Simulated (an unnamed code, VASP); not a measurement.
## SiO2: VASP beside the unnamed code

Contents of INCAR:

```
SYSTEM = SiO2
ALGO = Normal ; EDIFF = 1E-7
EDIFFG = -0.02 ; ENCUT = 520
GGA = PE ; IBRION = 2
ISIF = 2 ; ISMEAR = -1
LASPH = .TRUE. ; LCHARG = .FALSE.
LREAL = .FALSE. ; LWAVE = .FALSE.
NELM = 100 ; NSW = 80
PREC = Accurate ; SIGMA = 0.02
```

The input KPOINTS:

```
k-points
0
G
  5 4 5
  0 0 0
```

Contents of POSCAR:

```
SiO2
1.0
    4.0970000000      0.0000000000      0.0000000000
    0.0000000000      5.0462000000      0.0000000000
    0.0000000000      0.0000000000      4.4946000000
Si O
4 8
Direct
    0.0000000000      0.1522000000      0.2500000000
    0.5000000000      0.3478000000      0.7500000000
    0.0000000000      0.8478000000      0.7500000000
    0.5000000000      0.6522000000      0.2500000000
    0.7336000000      0.6245000000      0.9186000000
    0.7664000000      0.8755000000      0.4186000000
    0.2336000000      0.8755000000      0.0814000000
    0.2664000000      0.6245000000      0.5814000000
    0.2664000000      0.3755000000      0.0814000000
    0.2336000000      0.1245000000      0.5814000000
    0.7664000000      0.1245000000      0.9186000000
    0.7336000000      0.3755000000      0.4186000000
```

Input for the unnamed code:

```yaml
crystal:
  lattice:
    - [4.097, 0.0, 0.0]
    - [0.0, 5.0462, 0.0]
    - [0.0, 0.0, 4.4946]
  atoms:
    - { symbol: Si, position: [0.0, 0.1522, 0.25] }
    - { symbol: Si, position: [0.5, 0.3478, 0.75] }
    - { symbol: Si, position: [0.0, 0.8478, 0.75] }
    - { symbol: Si, position: [0.5, 0.6522, 0.25] }
    - { symbol: O, position: [0.7336, 0.6245, 0.9186] }
    - { symbol: O, position: [0.7664, 0.8755, 0.4186] }
    - { symbol: O, position: [0.2336, 0.8755, 0.0814] }
    - { symbol: O, position: [0.2664, 0.6245, 0.5814] }
    - { symbol: O, position: [0.2664, 0.3755, 0.0814] }
    - { symbol: O, position: [0.2336, 0.1245, 0.5814] }
    - { symbol: O, position: [0.7664, 0.1245, 0.9186] }
    - { symbol: O, position: [0.7336, 0.3755, 0.4186] }
kpoints:
  mp_grid: { grid: [5, 4, 5] }
scf:
  occupations: { method: fermi_dirac, width: 0.02 }
hamiltonian:
  xc: pbe
  pseudopotentials: { kind: paw }
output:
  forces: true
  stress: true
  populations: true
  efg: { quadrupole_moments_barn: { O: -0.02558 }, contact_densities: true }
relax:
  f_tol: 0.02
  max_steps: 60
```

Alike in both runs: task relaxation of the atoms; functional PBE; k mesh 5 × 4 × 5; occupations fermi-dirac, width 0.02 eV; no spin polarisation.

```csv
,VASP,unnamed code
version,VASP 6.6.1,unnamed code
potentials or method,"VASP PAW PBE potentials, release 64 (Si, O)","plane-wave PAW, scalar-relativistic"
plane-wave cutoff (eV),520,420
valence electrons in the cell,64,64
```

|  | VASP | unnamed code | unnamed code less VASP |
| --- | --- | --- | --- |
| gap on the k mesh at the Fermi level, each at its own relaxed structure (eV) | 5.59 | 5.61 | +0.018 |

The unnamed code's warnings: stress scf threshold loose.

Time and hardware:

|  | VASP | unnamed code |
| --- | --- | --- |
| wall time | not given | 30 s |
| run on | 1 core | 1 thread |
| processor | virtual AMD Turin | Arm Neoverse V2 |
| launch command | `mpirun -np 1 vasp_std > vasp.out` | `dft run input.yaml --threads 1 --pin off --max-ram 2560MiB --backend cpu --events-out ev --progress --plain --runs-dir out` |

Each time is that of a single run on a host shared with other jobs, which can slow it. The unnamed code's time covers its whole relaxation, of 6 steps. The unnamed code was a development build. These times show the scale of the cost.
